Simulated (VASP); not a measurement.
A run of VASP 6.6.1:

Contents of INCAR:

```
SYSTEM = Al2BAs3
ALGO     = Normal         ! electronic algorithm
EDIFF    = 1E-7           ! SCF threshold, eV
ENCUT    = 520            ! plane-wave cutoff, eV
GGA      = PE             ! functional
ISIF     = 2              ! what is computed and relaxed
ISMEAR   = 0              ! smearing method
LASPH    = .True.         ! aspherical terms in the spheres
LCHARG   = .False.        ! write CHGCAR
LREAL    = .False.        ! projectors in reciprocal space
LWAVE    = .False.        ! write WAVECAR
NBANDS   = 21             ! bands
NELM     = 60             ! most SCF steps
PREC     = Accurate       ! precision mode
SIGMA    = 0.1            ! smearing width, eV
```

File KPOINTS:

```
k-points
0
Gamma
  6 6 6
  0 0 0
```

The input POSCAR:

```
Al2BAs3
1.0
   -1.8677161800      1.8677161800      7.9240486600
    1.8677161800     -1.8677161800      7.9240486600
    1.8677161800      1.8677161800     -7.9240486600
Al B As
2 1 3
Direct
    0.8333333300      0.8333333300      0.0000000000
    0.1666666700      0.1666666700      0.0000000000
    0.5000000000      0.5000000000      0.0000000000
    0.5833333300      0.0833333300      0.5000000000
    0.2500000000      0.7500000000      0.5000000000
    0.9166666700      0.4166666700      0.5000000000
```

Potentials or basis: VASP PAW PBE potentials, release 64 (Al, B, As).

The run is started by

```sh
$ cat potpaw_PBE.64/Al/POTCAR potpaw_PBE.64/B/POTCAR potpaw_PBE.64/As/POTCAR > POTCAR
$ mpirun -np 1 vasp_std > vasp.out
```

Hardware: 1 thread of Intel(R) Xeon(R) Platinum 8259CL CPU @ 2.50GHz (Skylake/Cascade Lake), with other jobs on the host.

**Question.** Estimate the wall time of this run.

**Answer.** Run time: 3.6 min on 1 thread of Intel(R) Xeon(R) Platinum 8259CL CPU @ 2.50GHz (Skylake/Cascade Lake), on a shared host, peak memory 0.55 GiB. Counts: scf iterations 15, k points 30.
